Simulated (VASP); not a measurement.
# Al4B3P (P-6m2) in VASP: relaxation of cell and atoms with PBE

Aim: the relaxation of cell and atoms of Al4B3P with PBE.

Everything below comes from runs of VASP 6.6.1. Logs are shortened: lines on timing, memory, paths and dates and some standing lists are left out, and cuts for length are marked.

## Step 1: The cell of the first run

It takes space group P-6m2 (No. 187, hexagonal). Conventional cell: a = 3.437 Å, b = 3.437 Å, c = 9.900 Å, α = 90.00°, β = 90.00°, γ = 120.00°. Al (site symmetry 3m) has 2 Al at 2.28 to 2.57 Å and 3 P at 2.29 Å and 3 B at 2.38 Å within 3.0 Å. Within 3.1 Å of Al (site symmetry 3m) lie 6 B at 2.34 to 2.35 Å and 2 Al at 2.49 to 2.57 Å. B (site symmetry -6m2) has 6 Al at 2.34 Å and 6 B at 3.19 Å within 3.2 Å. B (site symmetry 3m) has 6 Al at 2.35 to 2.38 Å and 3 P at 3.16 Å and 3 B at 3.19 Å within 3.2 Å. Within 3.0 Å of P (site symmetry -6m2) lie 6 Al at 2.29 Å.

The cell was generated, and may not be a known phase.

## Step 2: Relaxation of cell and atoms, PBE

INCAR

```
SYSTEM = Al4B3P
PREC = Accurate ; ENCUT = 500
EDIFF = 1E-7 ; ISMEAR = 0
SIGMA = 0.2 ; LREAL = .FALSE.
LASPH = .TRUE. ; NELM = 120
ALGO = Normal ; ISIF = 3
LWAVE = .FALSE. ; LCHARG = .FALSE.
GGA = PE ; IBRION = 2
NSW = 36 ; EDIFFG = -0.08
GGA_COMPAT = .FALSE. ; NELMIN = 4
```

KPOINTS

```
Automatic mesh
0
G
  5 5 2
  0 0 0
```

POSCAR

```
Al4B3P
1.0
    3.4367239400      0.0000000000      0.0000000000
   -1.7183619700      2.9762902400      0.0000000000
    0.0000000000      0.0000000000      9.8997866900
Al B P
4 3 1
Direct
    0.0000000000      0.0000000000      0.1150030000
    0.0000000000      0.0000000000      0.6256560100
    0.0000000000      0.0000000000      0.3743439900
    0.0000000000      0.0000000000      0.8849970000
    0.6666666700      0.3333333300      0.5000000000
    0.3333333300      0.6666666700      0.2478890000
    0.3333333300      0.6666666700      0.7521110000
    0.6666666700      0.3333333300      0.0000000000
```

Potentials or basis: VASP PAW PBE potentials, release 64 (Al, B, P).

Launch:

```bash
$ cat potpaw_PBE.64/Al/POTCAR potpaw_PBE.64/B/POTCAR potpaw_PBE.64/P/POTCAR > POTCAR
$ mpirun -np 1 vasp_std > vasp.out
```

OUTCAR:

```text
SYSTEM = Al4B3P
   PREC = Accurate
   ENCUT = 500
   EDIFF = 1E-7
   ISMEAR = 0
   LREAL = .FALSE.
   LASPH = .TRUE.
   NELM = 120
   ISIF = 3
   GGA = PE
   IBRION = 2
   NSW = 36
   EDIFFG = -0.08
   NELMIN = 4

 ion  position               nearest neighbor table
   1  0.000  0.000  0.115-   4 2.28   8 2.29   8 2.29   8 2.29   6 2.38   6 2.38   6 2.38   3 2.57

   2  0.000  0.000  0.626-   5 2.34   5 2.34   5 2.34   7 2.35   7 2.35   7 2.35   3 2.49   4 2.57

   3  0.000  0.000  0.374-   5 2.34   5 2.34   5 2.34   6 2.35   6 2.35   6 2.35   2 2.49   1 2.57

   4  0.000  0.000  0.885-   1 2.28   8 2.29   8 2.29   8 2.29   7 2.38   7 2.38   7 2.38   2 2.57

   5  0.667  0.333  0.500-   2 2.34   3 2.34   2 2.34   3 2.34   2 2.34   3 2.34
   6  0.333  0.667  0.248-   3 2.35   3 2.35   3 2.35   1 2.38   1 2.38   1 2.38
   7  0.333  0.667  0.752-   2 2.35   2 2.35   2 2.35   4 2.38   4 2.38   4 2.38
   8  0.667  0.333  0.000-   1 2.29   4 2.29   1 2.29   4 2.29   1 2.29   4 2.29

  LATTYP: Found a hexagonal cell.
 ALAT       =     3.4367239400
 C/A-ratio  =     2.8805882762

  Lattice vectors:

 A1 = (   3.4367239400,   0.0000000000,   0.0000000000)
 A2 = (  -1.7183619700,   2.9762902400,   0.0000000000)
 A3 = (   0.0000000000,   0.0000000000,   9.8997866900)

Analysis of symmetry for initial positions (statically):
=====================================================================
 Subroutine PRICEL returns:
 Original cell was already a primitive cell.

 Routine SETGRP: Setting up the symmetry group for a
 hexagonal supercell.

 Subroutine GETGRP returns: Found 12 space group operations
 (whereof 12 operations were pure point group operations)
 out of a pool of 24 trial point group operations.

The static configuration has the point symmetry D_3h.

Analysis of symmetry for dynamics (positions and initial velocities):
=====================================================================
 Subroutine PRICEL returns:
 Original cell was already a primitive cell.

 Routine SETGRP: Setting up the symmetry group for a
 hexagonal supercell.

 Subroutine GETGRP returns: Found 12 space group operations
 (whereof 12 operations were pure point group operations)
 out of a pool of 24 trial point group operations.

The dynamic configuration has the point symmetry D_3h.

 Subroutine INISYM returns: Found 12 space group operations
 (whereof 12 operations are pure point group operations),
 and found     1 'primitive' translations

----------------------------------------------------------------------------------------

                                     Primitive cell

  volume of cell :     101.2618

  direct lattice vectors                    reciprocal lattice vectors
     3.436723940  0.000000000  0.000000000     0.290974782  0.167994369  0.000000000
    -1.718361970  2.976290240  0.000000000     0.000000000  0.335988737  0.000000000
     0.000000000  0.000000000  9.899786690     0.000000000  0.000000000  0.101012277

  length of vectors
     3.436723940  3.436723942  9.899786690     0.335988738  0.335988737  0.101012277

  position of ions in fractional coordinates (direct lattice)
     0.000000000  0.000000000  0.115003000
     0.000000000  0.000000000  0.625656010
     0.000000000  0.000000000  0.374343990
     0.000000000  0.000000000  0.884997000
     0.666666670  0.333333330  0.500000000
     0.333333330  0.666666670  0.247889000
     0.333333330  0.666666670  0.752111000
     0.666666670  0.333333330  0.000000000

  ion indices of the primitive-cell ions
   primitive index   ion index
                 1           1
                 2           2
                 3           3
                 4           4
                 5           5
                 6           6
                 7           7
                 8           8

----------------------------------------------------------------------------------------

 KPOINTS: Automatic mesh

Automatic generation of k-mesh.
 Grid dimensions read from file:
 generate k-points for:    5    5    2

 Generating k-lattice:

  Cartesian coordinates                     Fractional coordinates (reciprocal lattice)
     0.058194956  0.033598874  0.000000000     0.200000000  0.000000000  0.000000000
     0.000000000  0.067197747  0.000000000     0.000000000  0.200000000  0.000000000
     0.000000000  0.000000000  0.050506139     0.000000000  0.000000000  0.500000000

  Length of vectors
     0.067197748  0.067197747  0.050506139

  Shift w.r.t. Gamma in fractional coordinates (k-lattice)
     0.000000000  0.000000000  0.000000000

 Subroutine IBZKPT returns following result:
 ===========================================

 Found     10 irreducible k-points:

 Following reciprocal coordinates:
            Coordinates               Weight
  0.000000  0.000000  0.000000      1.000000
  0.200000  0.000000  0.000000      6.000000
  0.400000  0.000000  0.000000      6.000000
  0.200000  0.200000  0.000000      6.000000
  0.400000  0.200000  0.000000      6.000000
  0.000000  0.000000  0.500000      1.000000
  0.200000  0.000000  0.500000      6.000000
  0.400000  0.000000  0.500000      6.000000
  0.200000  0.200000  0.500000      6.000000
  0.400000  0.200000  0.500000      6.000000
   k-points           NKPTS =     10   k-points in BZ     NKDIM =     10   number of bands    NBANDS=     18
   number of dos      NEDOS =    301   number of ions     NIONS =      8
   total plane-waves  NPLWV =  56448
   dimension x,y,z NGX =    28 NGY =   28 NGZ =   72
   dimension x,y,z NGXF=    56 NGYF=   56 NGZF=  144
   ions per type =               4   3   1
   NGX,Y,Z   is equivalent  to a cutoff of  13.54, 13.54, 12.09 a.u.
   NGXF,Y,Z  is equivalent  to a cutoff of  27.09, 27.09, 24.18 a.u.
 SYSTEM =  Al4B3P
   PREC   = accura    normal or accurate (medium, high low for compatibility)
   ISTART =      0    job   : 0-new  1-cont  2-samecut
   ICHARG =      2    charge: 1-file 2-atom 10-const
   ISPIN  =      1    spin polarized calculation?
   LNONCOLLINEAR =      F non collinear calculations
   LSORBIT =      F    spin-orbit coupling
   LASPH  =      T    aspherical Exc in radial PAW
   ENCUT  =  500.0 eV  36.75 Ry    6.06 a.u.   6.27  6.27 18.05*2*pi/ulx,y,z
   NELM   =    120;   NELMIN=  4; NELMDL= -5     # of ELM steps
   EDIFF  = 0.1E-06   stopping-criterion for ELM
   LREAL  =      F    real-space projection
   EDIFFG = -.8E-01   stopping-criterion for IOM
   NSW    =     36    number of steps for IOM
   IBRION =      2    ionic relax: 0-MD 1-quasi-New 2-CG
   NFREE  =      1    steps in history (QN), initial steepest desc. (CG)
   ISIF   =      3    stress and relaxation
   ISYM   =      2    0-nonsym 1-usesym 2-fastsym
   POTIM  = 0.5000    time-step for ionic-motion
   TEBEG  =    0.0;   TEEND  =   0.0 temperature during run
   PSTRESS=    0.0 pullay stress
   NELECT =      26.0000    total number of electrons
   NUPDOWN=      -1.0000    fix difference up-down
   EMIN   =  10.00;   EMAX   =-10.00  energy-range for DOS
   EFERMI =   0.00;   METHOD = LEGACY
   ISMEAR =     0;   SIGMA  =   0.20  broadening in eV -4-tet -1-fermi 0-gaus
   EFERMI_NEDOS =   21; number of points for ismear=-14 and -15
   IALGO  =     38    algorithm
   IMIX   =      4    mixing-type and parameters
     AMIX     =   0.40;   BMIX     =  1.00
     AMIX_MAG =   1.60;   BMIX_MAG =  1.00
  volume/ion in A,a.u.               =      12.66        85.42
  Fermi-wavevector in a.u.,A,eV,Ry     =   1.040521  1.966299 14.730799  1.082683
  Thomas-Fermi vector in A             =   2.175100
   LORBIT       =      0    0 simple, 1 ext, 2 COOP (PROOUT), +10 PAW based schemes
   GGA     = PE    functional components
   LHFCALC =     F    Hartree Fock is set to
   AEXX    =    0.0000 exact exchange contribution
   IVDW    =     0    specifies the selected vdW correction
   LEPSILON=     F    determine dielectric tensor
   LRPA    =     F    only Hartree local field effects (RPA)
 conjugate gradient relaxation of ions
 non-spin polarized calculation
 Gauss-broadening in eV      SIGMA  =   0.20
  energy-cutoff  :      500.00
  volume of cell :      101.26
 maximum number of plane-waves:      2593
 NGX is ok and might be reduce to    28

--------------------------------------- Ionic step        1  -------------------------------------------

 number of electron      26.0000000 magnetization

 Free energy of the ion-electron system (eV)
  ---------------------------------------------------
  ext. energy  EPLUGINS =         0.00000000
  ---------------------------------------------------
  free energy    TOTEN  =       -35.00484890 eV

  energy without entropy =      -34.91655386  energy(sigma->0) =      -34.96070138

------------------------ aborting loop because EDIFF is reached ----------------------------------------

  FORCE on cell =-STRESS in cart. coord.  units (eV):
  Direction    XX          YY          ZZ          XY          YZ          ZX
  --------------------------------------------------------------------------------------
  -------------------------------------------------------------------------------------
  Total        2.7179962      2.7179962     13.7303500      0.0000000      0.0000000      0.0000000
  in kB       43.0044769     43.0044770    217.2433171      0.0000000      0.0000000      0.0000000
  external PRESSURE =     101.0840903 kB  Pullay stress =       0.0000000 kB
[... 107 lines left out ...]
  FREE ENERGIE OF THE ION-ELECTRON SYSTEM (eV)
  ---------------------------------------------------
  free  energy   TOTEN  =       -36.3362992447 eV

  energy  without entropy=      -36.2621468960  energy(sigma->0) =      -36.29922307

[... ionic steps 4 to 16 ...]

--------------------------------------- Ionic step       17  -------------------------------------------

 number of electron      26.0000002 magnetization

------------------------ aborting loop because EDIFF is reached ----------------------------------------

  FORCE on cell =-STRESS in cart. coord.  units (eV):
  Direction    XX          YY          ZZ          XY          YZ          ZX
  --------------------------------------------------------------------------------------
  -------------------------------------------------------------------------------------
  Total       -0.7155151     -0.7155151      0.4938667      0.0000000      0.0000000      0.0000000
  in kB      -11.5931798    -11.5931798      8.0019078      0.0000000      0.0000000      0.0000000
  external PRESSURE =      -5.0614839 kB  Pullay stress =       0.0000000 kB
[... 69 lines left out ...]
  energy  without entropy=      -37.1738200190  energy(sigma->0) =      -37.20758098

--------------------------------------- Ionic step       19  -------------------------------------------

 number of electron      26.0000002 magnetization

 Free energy of the ion-electron system (eV)
  ---------------------------------------------------
  ext. energy  EPLUGINS =         0.00000000
  ---------------------------------------------------
  free energy    TOTEN  =       -37.24796403 eV

  energy without entropy =      -37.18871751  energy(sigma->0) =      -37.21834077

 E-fermi :   8.0209     XC(G=0): -10.9210

 val. band max:        7.8882836691   @ k =   0.2000   0.0000   0.5000
 cond. band min:       8.0320423069   @ k =   0.2000   0.0000   0.0000
 fundamental gap:      0.1437586378
 Fermi energy:         8.0208649103

 k-point     1 :       0.0000    0.0000    0.0000
  band No.  band energies     occupation
      1      -6.1988      2.00000
      2      -3.9773      2.00000
      3      -3.7998      2.00000
      4      -2.0082      2.00000
      5      -0.8914      2.00000
      6       2.4054      2.00000
[... 10 lines left out ...]
     17      11.8942      0.00000
     18      15.0860      0.00000
[... 222 lines left out ...]
  FREE ENERGIE OF THE ION-ELECTRON SYSTEM (eV)
  ---------------------------------------------------
  free  energy   TOTEN  =       -37.2479640309 eV

  energy  without entropy=      -37.1887175086  energy(sigma->0) =      -37.21834077

 reached required accuracy - stopping structural energy minimisation
```

Wall time 4.5 min (1 thread of Intel Xeon 8481C, shared host); peak memory 0.23 GiB.

What came out:

```
Free energy                           : -37.2480 eV
Relaxed volume                        : 12.21 Å³/atom
Relaxed cell                          : a = 2.977 Å, b = 2.977 Å, c = 12.729 Å, α = 90.00°, β = 90.00°, γ = 120.00°
Space group after relaxing (to 0.1 Å) : P-6m2 (No. 187)
Energy gained by relaxing             : 280.4 meV/atom
Ionic steps                           : 19
Pressure after relaxing               : 0.5 GPa
Largest force after relaxing          : 0.080 eV/Å
Band gap on the k mesh                : zero (bands 13 and 14 overlap by 5.24 eV)
```

Forces on the atoms (eV/Å):
```
Al   0.000  0.000  0.036
Al   0.000  0.000  0.080
Al   0.000  0.000 -0.080
Al   0.000  0.000 -0.036
B    0.000  0.000  0.000
B    0.000  0.000  0.018
B    0.000  0.000 -0.018
P    0.000  0.000  0.000
```

The path:
```
step  energy change (eV)  largest force (eV/Å)  pressure (GPa)  volume (Å³)
   1              0.0000                5.3511           10.11       101.26
   2             -1.2513                0.8981           -6.24       113.27
   3             -1.3315                0.6598           -3.67       110.39
   4             -1.5303                0.4897           -0.92       106.55
   5             -1.6317                0.6553            4.25       101.04
   6             -1.7502                0.5031            1.96       102.08
   7             -1.9261                0.7637           -3.94       104.65
   8             -1.9421                0.6694           -1.95       103.77
   9             -1.9514                0.6116           -2.67       104.09
  10             -2.0115                0.7680           -2.25       102.35
  11             -2.0286                0.9132           -1.93       101.52
  12             -2.0686                1.1764           -0.89        99.78
  13             -2.0834                0.5814            1.28        97.48
  14             -2.1160                0.7300            0.19        98.51
  15             -2.1680                0.3802           -0.11        98.81
  16             -2.1936                0.3889           -0.40        99.24
  17             -2.2276                0.2208           -0.51        98.88
  18             -2.2365                0.1587           -0.52        98.61
  19             -2.2431                0.0797            0.49        97.70
```

Final structure:
```
CELL_PARAMETERS angstrom
2.97703 0.00000 0.00000
-1.48851 2.57818 0.00000
0.00000 0.00000 12.72934
ATOMIC_POSITIONS crystal
Al 0.00000 0.00000 0.15470
Al 0.00000 0.00000 0.61936
Al 0.00000 0.00000 0.38064
Al 0.00000 0.00000 0.84530
B 0.66667 0.33333 0.50000
B 0.33333 0.66667 0.25999
B 0.33333 0.66667 0.74001
P 0.66667 0.33333 0.00000
```

Caveat: the k points lie up to 0.49 Å⁻¹ apart in the final cell, too coarse for converged energies and pressures of a metal; a cell axis changed by over 15 % at a fixed basis, so the end point is rough; the relaxation stopped at a loose force limit of 0.08 eV/Å, so its end isn't a converged minimum.

The gap in the log of VASP goes by the Fermi energy; the results here count the filled bands.